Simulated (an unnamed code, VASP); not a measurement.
# InP in VASP and in the unnamed code

INCAR

```
ALGO = Normal
EDIFF = 1E-7
EDIFFG = -0.005
ENCUT = 600
IBRION = 2
ISIF = 3
ISMEAR = 0
LASPH = True
LCHARG = False
LREAL = False
LWAVE = False
NELM = 80
NSW = 70
PREC = Accurate
SIGMA = 0.02
```

KPOINTS

```
k-points
0
Gamma
  8 8 8
```

POSCAR

```
InP
1.0
    0.0000000000      2.9305000000      2.9305000000
    2.9305000000      0.0000000000      2.9305000000
    2.9305000000      2.9305000000      0.0000000000
In P
1 1
Direct
    0.0000000000      0.0000000000      0.0000000000
    0.2500000000      0.2500000000      0.2500000000
```

Input for the unnamed code:

```yaml
crystal:
  lattice:
    - [0.0, 2.9305, 2.9305]
    - [2.9305, 0.0, 2.9305]
    - [2.9305, 2.9305, 0.0]
  atoms:
    - { symbol: In, position: [0.0, 0.0, 0.0] }
    - { symbol: P, position: [0.25, 0.25, 0.25] }
basis:
  ecutwfc: 420
kpoints:
  mp_grid: { grid: [8, 8, 8] }
scf:
  occupations: { method: gaussian, width: 0.02 }
  n_extra_bands: 4
hamiltonian:
  xc: lda
  pseudopotentials: { kind: paw, paw: { folder: soft_1 } }
output:
  eigenvalues: true
  forces: true
  stress: true
relax:
  f_tol: 0.005
  max_steps: 50
  cell: {}
```

Alike in both runs: task relaxation of cell and atoms; functional LDA; k mesh 8 × 8 × 8; occupations gaussian, width 0.02 eV; no spin polarisation.

|  | VASP | unnamed code |
| --- | --- | --- |
| version | VASP 6.6.1 | unnamed code |
| potentials or method | VASP PAW LDA potentials, release 64 (In_d, P), cutoff 600 eV | plane-wave PAW, scalar-relativistic |
| valence electrons in the cell | 18 | 18 |

|  | VASP | unnamed code | unnamed code less VASP |
| --- | --- | --- | --- |
| gap on the k mesh at the Fermi level, each at its own relaxed structure (eV) | 0.60 | 0.57 | -0.026 |
| relaxed volume (Å³/atom) | 24.75 | 24.73 | -0.023 |
| relaxed cell length with the largest relative difference (Å) | 4.121 | 4.120 | -0.0013 |

LDA's correlation is that of Perdew and Zunger in VASP and of Perdew and Wang (1992) in the unnamed code.

How long it took:

- unnamed code: 3.6 s of wall time on 4 threads of an Intel Xeon at 2.3 GHz, started by `dft run input.yaml --threads 4 --pin off --max-ram 7168MiB --backend cpu --events-out ev --progress --plain --runs-dir out`.

Each time is that of a single run on a host shared with other jobs, which can slow it. The unnamed code's time covers its whole relaxation, of 4 steps. The unnamed code was a development build. These times show the scale of the cost.
